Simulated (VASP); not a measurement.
# C in VASP: notebook, part 2 of 2

VASP 6.6.1.

## 3. Single point, HSE06

POSCAR

```
C
1.0
    7.5340620000      0.0000000000      0.0000000000
    0.0000000000      7.5340620000      0.0000000000
    0.0000000000      0.0000000000      7.5340620000
C
64
Direct
    0.8847080000      0.0711930000      0.9745660000
    0.2175950000      0.9992160000      0.3601910000
    0.8395230000      0.4853510000      0.2162090000
    0.8291020000      0.2792350000      0.5991200000
    0.3657060000      0.9715060000      0.9354240000
    0.5283120000      0.0817770000      0.4296990000
    0.1671020000      0.5804090000      0.8548350000
    0.6916540000      0.4348890000      0.5162280000
    0.2385050000      0.2547540000      0.9157250000
    0.1531510000      0.2404280000      0.6035910000
    0.2562370000      0.4178010000      0.1642510000
    0.0776970000      0.6530230000      0.3808420000
    0.3792030000      0.2543480000      0.1946300000
    0.6505110000      0.4605710000      0.3111390000
    0.7553390000      0.6218370000      0.5539500000
    0.6462420000      0.7175540000      0.6625340000
    0.2218640000      0.4265560000      0.9773650000
    0.2501140000      0.3375220000      0.4642680000
    0.2422130000      0.8718310000      0.0211150000
    0.3075360000      0.6314720000      0.7110350000
    0.5739860000      0.3032630000      0.1915730000
    0.8807530000      0.1642370000      0.2920940000
    0.9444880000      0.7858640000      0.0911700000
    0.5382720000      0.0547870000      0.6298510000
    0.6079860000      0.3844780000      0.0106540000
    0.0040790000      0.5077930000      0.7681900000
    0.5327310000      0.6300200000      0.3049610000
    0.6390950000      0.9505700000      0.3194200000
    0.9591200000      0.3466910000      0.2819670000
    0.0027950000      0.3605160000      0.6575760000
    0.6263340000      0.7240280000      0.0406450000
    0.0826140000      0.0593750000      0.5225490000
    0.9260450000      0.6689200000      0.2501460000
    0.0128190000      0.8686780000      0.7982550000
    0.3893320000      0.6451510000      0.4066160000
    0.5193130000      0.4313950000      0.6252430000
    0.6783150000      0.1428760000      0.2711590000
    0.6029840000      0.2710410000      0.8517950000
    0.5372820000      0.5675380000      0.9627010000
    0.8306090000      0.9211100000      0.8394620000
    0.1717560000      0.0044420000      0.1580890000
    0.2907660000      0.1910450000      0.7388350000
    0.2577620000      0.7941650000      0.4278670000
    0.4823970000      0.2478160000      0.7070330000
    0.8957110000      0.0969090000      0.4755480000
    0.8701670000      0.2460050000      0.9394470000
    0.3518910000      0.5012440000      0.5402950000
    0.1031330000      0.7585930000      0.9482990000
    0.9705870000      0.9996770000      0.1326260000
    0.8172220000      0.4244080000      0.0158530000
    0.7982400000      0.7537510000      0.9539880000
    0.1014670000      0.9116780000      0.6556920000
    0.3542380000      0.1668970000      0.3707440000
    0.3731150000      0.9865650000      0.7303620000
    0.5953200000      0.7824700000      0.2115990000
    0.6994910000      0.9132300000      0.6641290000
    0.1311550000      0.4334430000      0.3308320000
    0.7653400000      0.2592840000      0.7791720000
    0.3031100000      0.1328910000      0.0520660000
    0.8794430000      0.7276810000      0.4396660000
    0.2703420000      0.8216010000      0.6346000000
    0.8597740000      0.5613250000      0.8864800000
    0.7921440000      0.9215040000      0.4767100000
    0.5129860000      0.5936780000      0.7633580000
```

INCAR.step1

```
SYSTEM = C
PREC = Accurate
ENCUT = 520
EDIFF = 1E-5
ISMEAR = -1
SIGMA = 0.05
LREAL = Auto
LASPH = .True.
NELM = 120
ALGO = Normal
ISIF = 2
LWAVE = .True.
LCHARG = .False.
GGA = PE
NBANDS = 166
GGA_COMPAT = .False.
```

INCAR.step2

```
SYSTEM = C
PREC = Accurate
ENCUT = 520
EDIFF = 1E-6
ISMEAR = -1
SIGMA = 0.05
LREAL = Auto
LASPH = .True.
NELM = 120
ALGO = Normal
ISIF = 2
LWAVE = .False.
LCHARG = .False.
GGA = PE
LHFCALC = .True.
HFSCREEN = 0.2079
PRECFOCK = Fast
ISTART = 1
NBANDS = 166
GGA_COMPAT = .False.
```

KPOINTS

```
Automatic mesh
0
Gamma
  1 1 1
  0 0 0
```

Potentials or basis: VASP PAW PBE potentials, release 64 (C).

Run with:

```console
cat potpaw_PBE.64/C/POTCAR > POTCAR
cp INCAR.step1 INCAR
mpirun -np 1 vasp_gam > vasp.out
cp INCAR.step2 INCAR
mpirun -np 1 vasp_gam > vasp.out
```

OUTCAR:

```text
SYSTEM = C
   PREC = Accurate
   ENCUT = 520
   EDIFF = 1E-6
   ISMEAR = -1
   LREAL = Auto
   LASPH = .True.
   NELM = 120
   ISIF = 2
   GGA = PE
   LHFCALC = .True.
   HFSCREEN = 0.2079
   PRECFOCK = Fast
   ISTART = 1

 ion  position               nearest neighbor table
   1  0.885  0.071  0.975-  46 1.35  49 1.46  40 1.58
   2  0.218  0.999  0.360-  41 1.56  53 1.63  32 1.65  43 1.65
   3  0.840  0.485  0.216-  29 1.47  33 1.55  50 1.59  14 1.60
   4  0.829  0.279  0.599-  58 1.45  30 1.51   8 1.68  45 1.73
   5  0.366  0.972  0.935-  19 1.36  54 1.55  59 1.57
   6  0.528  0.082  0.430-  24 1.52  53 1.53  28 1.54  37 1.71
   7  0.167  0.580  0.855-  26 1.49  17 1.54  20 1.56  48 1.59
   8  0.692  0.435  0.516-  15 1.51  36 1.54  14 1.59   4 1.68
   9  0.239  0.255  0.916-  17 1.38  59 1.46  42 1.47
  10  0.153  0.240  0.604-  18 1.47  42 1.50  30 1.51  32 1.59
  11  0.256  0.418  0.164-  17 1.43  13 1.56  57 1.57
  12  0.078  0.653  0.381-  33 1.51  60 1.66  57 1.74  43 1.76
  13  0.379  0.254  0.195-  53 1.49  21 1.51  59 1.52  11 1.56
  14  0.651  0.461  0.311-  27 1.56   8 1.59  21 1.60   3 1.60
[... 347 lines left out ...]

 k-point     1 :       0.0000    0.0000    0.0000
  band No.  band energies     occupation
      1     -15.8582      2.00000
      2     -14.4309      2.00000
      3     -14.2973      2.00000
      4     -14.0460      2.00000
      5     -13.8772      2.00000
      6     -13.6584      2.00000
[... 132 lines left out ...]
    139      11.9350      0.00000
    140      12.0245      0.00000
 [bands above 140 left out]

------------------------ aborting loop because EDIFF is reached ----------------------------------------

  FORCE on cell =-STRESS in cart. coord.  units (eV):
  Direction    XX          YY          ZZ          XY          YZ          ZX
  --------------------------------------------------------------------------------------
  -------------------------------------------------------------------------------------
  Total       30.7312692    -79.5949311      0.4840328     22.1335322    -31.6504826     11.7986144
  in kB      115.1339778   -298.2005388      1.8134174     82.9227582   -118.5777895     44.2032316
  external PRESSURE =     -60.4177146 kB  Pullay stress =       0.0000000 kB

 VOLUME and BASIS-vectors are now :
 -----------------------------------------------------------------------------
  energy-cutoff  :      520.00
  volume of cell :      427.65
      direct lattice vectors                 reciprocal lattice vectors
     7.534062000  0.000000000  0.000000000     0.132730524  0.000000000  0.000000000
     0.000000000  7.534062000  0.000000000     0.000000000  0.132730524  0.000000000
     0.000000000  0.000000000  7.534062000     0.000000000  0.000000000  0.132730524

 POSITION                                       TOTAL-FORCE (eV/Angst)
 -----------------------------------------------------------------------------------
      6.66544      0.53637      7.34244         0.014426      0.502761     -0.077999
      1.63937      7.52816      2.71370         0.004717      0.103321      0.044007
      6.32502      3.65666      1.62893         0.104946     -0.133706      0.104665
      6.24651      2.10377      4.51381         0.027885     -0.042395     -0.022995
      2.75525      7.31939      7.04754        -0.524459     -0.219860      0.305396
      3.98034      0.61611      3.23738         0.188120     -0.041295     -0.237975
[... 56 lines left out ...]
      5.96806      6.94267      3.59156        -0.045156      0.027890     -0.025390
      3.86487      4.47281      5.75119        -0.119340     -0.051376     -0.122007
 -----------------------------------------------------------------------------------
    total drift:                               -0.039176      0.059016     -0.069877

  FREE ENERGIE OF THE ION-ELECTRON SYSTEM (eV)
  ---------------------------------------------------
  free  energy   TOTEN  =      -624.0758532042 eV

  energy  without entropy=     -624.0758034476  energy(sigma->0) =     -624.07582833
```

OSZICAR.step1:

```text
N       E                     dE             d eps       ncg     rms          rms(c)
DAV:   1     0.179018699259E+04    0.17902E+04   -0.15558E+05   332   0.158E+03
DAV:   2    -0.384514070666E+03   -0.21747E+04   -0.20560E+04   418   0.352E+02
DAV:   3    -0.555839362792E+03   -0.17133E+03   -0.16686E+03   408   0.953E+01
DAV:   4    -0.560855601134E+03   -0.50162E+01   -0.49682E+01   392   0.175E+01
DAV:   5    -0.561044903796E+03   -0.18930E+00   -0.18901E+00   424   0.317E+00    0.317E+01
DAV:   6    -0.541288641821E+03    0.19756E+02   -0.19778E+01   376   0.123E+01    0.184E+01
DAV:   7    -0.536177025060E+03    0.51116E+01   -0.20525E+01   392   0.109E+01    0.637E+00
DAV:   8    -0.536192703422E+03   -0.15678E-01   -0.15479E+00   400   0.352E+00    0.401E+00
DAV:   9    -0.536142783283E+03    0.49920E-01   -0.33358E-01   400   0.192E+00    0.222E+00
DAV:  10    -0.536140241443E+03    0.25418E-02   -0.12305E-01   400   0.119E+00    0.102E+00
DAV:  11    -0.536127741129E+03    0.12500E-01   -0.33312E-02   392   0.654E-01    0.321E-01
DAV:  12    -0.536127793426E+03   -0.52296E-04   -0.99585E-03   384   0.283E-01    0.132E-01
DAV:  13    -0.536128208725E+03   -0.41530E-03   -0.18415E-03   392   0.117E-01    0.587E-02
DAV:  14    -0.536128322661E+03   -0.11394E-03   -0.17751E-04   384   0.365E-02    0.297E-02
DAV:  15    -0.536128376191E+03   -0.53531E-04   -0.53351E-05   352   0.207E-02    0.791E-03
DAV:  16    -0.536128380707E+03   -0.45161E-05   -0.67554E-06   248   0.754E-03
   1 F= -.53612838E+03 E0= -.53612257E+03  d E =-.116283E-01
```

Wall time 7.7 min (1 thread of Oxide Virtual Turin-like, shared host); peak memory 0.51 GiB.

Results:

```
Free energy   : -624.0759 eV
Pressure      : -6.0 GPa
Largest force : 0.677 eV/Å
```

Forces on the atoms (eV/Å):
```
C    0.014  0.503 -0.078
C    0.005  0.103  0.044
C    0.105 -0.134  0.105
C    0.028 -0.042 -0.023
C   -0.524 -0.220  0.305
C    0.188 -0.041 -0.238
C   -0.008  0.028 -0.007
C    0.019 -0.010  0.044
C    0.087  0.439  0.205
C    0.068  0.009 -0.109
C   -0.022 -0.102 -0.052
C   -0.104  0.056 -0.065
C   -0.004 -0.078 -0.052
C    0.021 -0.049 -0.038
C   -0.426  0.297  0.225
C    0.391 -0.336 -0.285
C   -0.004 -0.486 -0.226
C   -0.024 -0.015  0.057
C    0.277  0.397 -0.249
C    0.137 -0.088 -0.016
C    0.015  0.103  0.016
C    0.027 -0.194  0.087
C   -0.030  0.033 -0.046
C   -0.081  0.042  0.163
C    0.090  0.044 -0.016
C    0.045 -0.418 -0.074
C   -0.502  0.110  0.356
C   -0.006  0.182  0.142
C   -0.008  0.199 -0.045
C   -0.068  0.319  0.215
C   -0.022  0.000  0.482
C    0.028  0.056 -0.046
C    0.073  0.008  0.176
C    0.235  0.095 -0.468
C    0.435 -0.071 -0.368
C   -0.094  0.152 -0.004
C   -0.122 -0.068  0.270
C    0.509  0.052 -0.387
C   -0.051 -0.110  0.188
C    0.142 -0.123  0.016
C    0.085  0.052 -0.200
C    0.075 -0.070 -0.001
C   -0.030 -0.035  0.084
C    0.067 -0.051  0.044
C    0.006  0.072 -0.042
C   -0.189 -0.492 -0.023
C    0.083 -0.017  0.069
C   -0.042 -0.001 -0.046
C   -0.021  0.063 -0.002
C   -0.039  0.107 -0.247
C    0.118  0.107  0.013
C   -0.203 -0.243  0.504
C   -0.092 -0.024 -0.095
C    0.002  0.108 -0.125
C    0.069 -0.271 -0.482
C    0.013  0.087 -0.037
C   -0.022  0.024  0.064
C   -0.541  0.039  0.405
C   -0.093 -0.053  0.105
C    0.059 -0.107 -0.186
C   -0.120  0.150  0.008
C    0.140 -0.059  0.137
C   -0.045  0.028 -0.025
C   -0.119 -0.051 -0.122
```

Caveat: the k points lie up to 0.83 Å⁻¹ apart, too coarse for converged energies, forces and pressures; the PAW data sets were made with another functional, which shifts forces and pressure a little.
